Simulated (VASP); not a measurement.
WC: single point with PBEsol

WC:

```
W C
1.0
     0.00000    2.17269    2.17269
     2.08578    0.00000    2.17269
     2.08578    2.17269    0.00000
W C
1 1
Direct
  0.00000 0.00000 0.00000
  0.50000 0.50000 0.50000
```

This cell differs from its parent crystal: strain -0.0400 x Voigt [1, 0, 0, 0, 0, 0].

```
Program             : VASP 6.6.1
Task                : single point
Functional          : PBEsol
Potentials or basis : VASP PAW PBE potentials, release 64 (W_sv, C_h)
Cutoff              : 1300 eV
k mesh              : 24 × 24 × 24
Occupations         : gaussian, width 0.15 eV
Spin                : no spin polarisation
```

```json
{
 "Pressure": "20.2 GPa",
 "Band gap on the k mesh": "zero (bands 9 and 10 overlap by 3.24 eV)"
}
```

Stress tensor (GPa, compression positive):
```
42.46  0.00  0.00
 0.00  9.03  0.00
 0.00  0.00  9.03
```

Levels at points of the mesh, in eV from the Fermi level:
```
           k point  band 5  band 6  band 7  band 8  band 9  band 10  band 11  band 12  band 13  band 14
(0.00, 0.00, 0.00)  -16.38   -3.18   -3.18   -2.64   -1.29    -1.24    -1.24    -0.98    -0.85     7.47
(0.50, 0.00, 0.00)  -11.23  -10.41   -7.13   -7.05    1.04     1.41     2.68     5.00     9.08    10.02
(0.50, 0.50, 0.00)  -14.15   -6.30   -5.90   -2.56   -2.37     0.92     2.34     2.80     5.92     8.47
(0.00, 0.50, 0.50)  -14.08   -6.35   -5.35   -2.78   -2.78     1.06     2.58     2.58     6.57     8.08
```

It took 11 min on 1 thread of AMD EPYC 9R45 96-Core Processor (Zen 5), on a shared host, peak memory 1.2 GiB.

Caveat: the cell differs from its parent crystal (strain -0.0400 x Voigt [1, 0, 0, 0, 0, 0]); the stress differs along the axes, from 9 to 42 GPa; the PAW data sets were made with another functional, which shifts forces and pressure a little; spin-orbit coupling is left out, which moves the levels of the heavy elements.
